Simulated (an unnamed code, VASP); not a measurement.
**Two plane-wave programs on Zr2Nb**

File INCAR:

```
SYSTEM = Zr2Nb
ALGO = Normal ; EDIFF = 1E-7
EDIFFG = -0.04 ; ENCUT = 600
GGA = PE ; IBRION = 2
ISIF = 3 ; ISMEAR = 0
LASPH = .TRUE. ; LCHARG = .FALSE.
LREAL = .FALSE. ; LWAVE = .FALSE.
NELM = 80 ; NSW = 90
PREC = Accurate ; SIGMA = 0.1
```

File KPOINTS:

```
k-points
0
G
  4 4 4
  0 0 0
```

Contents of POSCAR:

```
Zr2Nb
1.0
    0.0000000000      3.6536912913      3.6536912913
    3.6536912913      0.0000000000      3.6536912913
    3.6536912913      3.6536912913      0.0000000000
Zr Nb
4 2
Direct
    0.6250000000      0.6250000000      0.6250000000
    0.1250000000      0.6250000000      0.6250000000
    0.6250000000      0.6250000000      0.1250000000
    0.6250000000      0.1250000000      0.6250000000
    0.0000000000      0.0000000000      0.0000000000
    0.2500000000      0.2500000000      0.2500000000
```

Input for the unnamed code:

```yaml
crystal:
  lattice:
    - [0.0, 3.6536912913, 3.6536912913]
    - [3.6536912913, 0.0, 3.6536912913]
    - [3.6536912913, 3.6536912913, 0.0]
  atoms:
    - { symbol: Zr, position: [0.625, 0.625, 0.625] }
    - { symbol: Zr, position: [0.125, 0.625, 0.625] }
    - { symbol: Zr, position: [0.625, 0.625, 0.125] }
    - { symbol: Zr, position: [0.625, 0.125, 0.625] }
    - { symbol: Nb, position: [0.0, 0.0, 0.0] }
    - { symbol: Nb, position: [0.25, 0.25, 0.25] }
basis:
  ecutwfc: 420
kpoints:
  mp_grid: { grid: [4, 4, 4] }
hamiltonian:
  xc: pbe
scf:
  occupations: { method: gaussian, width: 0.1 }
  lower_state_search: "off"
output:
  forces: true
  stress: true
  eigenvalues: true
relax:
  adjacent_minimum: "off"
  f_tol: 0.04
  max_steps: 70
  cell: { stress_tol: 0.4 }
```

Alike in both runs: task relaxation of cell and atoms; functional PBE; k mesh 4 × 4 × 4; occupations gaussian, width 0.1 eV; no spin polarisation.

|  | VASP | unnamed code |
| --- | --- | --- |
| version | VASP 6.6.1 | unnamed code |
| potentials or method | VASP PAW PBE potentials, release 64 (Zr_sv, Nb_sv), cutoff 600 eV | scalar-relativistic, plane waves, PAW |
| valence electrons in the cell | 74 | 74 |

```tsv
	VASP	unnamed code	unnamed code less VASP
gap on the k mesh at the Fermi level, each at its own relaxed structure (eV)	none	none	-
relaxed volume (Å³/atom)	21.52	21.52	-0.002
relaxed length of the cell vector where the two differ most in proportion (Å)	5.673	5.673	-0.0002
```

A gap of «none» marks a metal or a gap that the smearing closes.

The k mesh is coarse, so the values compare programs but aren't converged. Noted on VASP's run: the volume moved by over 15 %.

How long it took:

- unnamed code: 9.1 s of wall time on 1 thread of an Intel Xeon 6975P-C (Granite Rapids), started by `dft run input.yaml --threads 1 --pin off --max-ram 2560MiB --backend cpu --events-out ev --progress --plain --runs-dir out`.

Each time is that of a single run on a shared host, so it is rough. The unnamed code's time covers its whole relaxation, of 6 steps. The unnamed code was a development build.
